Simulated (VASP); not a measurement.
Set up this calculation in VASP 6.6.1, as the native input.

```yaml
Task: single point
Functional: PBE
Potentials_or_basis: VASP PAW PBE potentials, release 64 (Cr_pv)
Cutoff: 500 eV
k_mesh: 16 × 16 × 16
Occupations: fermi-dirac, width 0.0612256 eV
Spin: no spin polarisation
Dipole_correction: no
Further_INCAR_settings: ALGO = Normal; EDIFF = 1e-06; NBANDS = 12
```

The structure of Cr lies in POSCAR:

```
Cr
1.0
    2.3076149368      0.0000000000      0.0000000000
    0.0000000000      2.3076149368      0.0000000000
    0.0000000000      0.0000000000      2.3076149368
Cr
1
Direct
    0.0000000000      0.0000000000      0.0000000000
```

These files were run (other wordings do the same):

INCAR

```
SYSTEM = Cr
  PREC = Accurate
  ENCUT = 500
  EDIFF = 1E-6
  ISMEAR = -1
  SIGMA = 0.06122561905347299
  LREAL = .False.
  LASPH = .True.
  NELM = 120
  ALGO = Normal
  ISIF = 2
  LWAVE = .False.
  LCHARG = .False.
  GGA = PE
  NBANDS = 12
  GGA_COMPAT = .False.
```

KPOINTS

```
Automatic mesh
0
Gamma
  16 16 16
  0 0 0
```

Potentials or basis: VASP PAW PBE potentials, release 64 (Cr_pv).

Run with:

```console
$ cat potpaw_PBE.64/Cr_pv/POTCAR > POTCAR
$ mpirun -np 1 vasp_std > vasp.out
```

Results of the run:

```json
{
  "Pressure": "8.7 GPa",
  "Band gap on the k mesh": "zero (band 6 reaches 11.31 eV, above the bottom of band 7 at 9.46 eV)"
}
```

Caveat: the run has no spin polarisation.

It took 26 s on 1 thread of Intel Xeon 8259CL, on a shared host, peak memory 0.13 GiB.
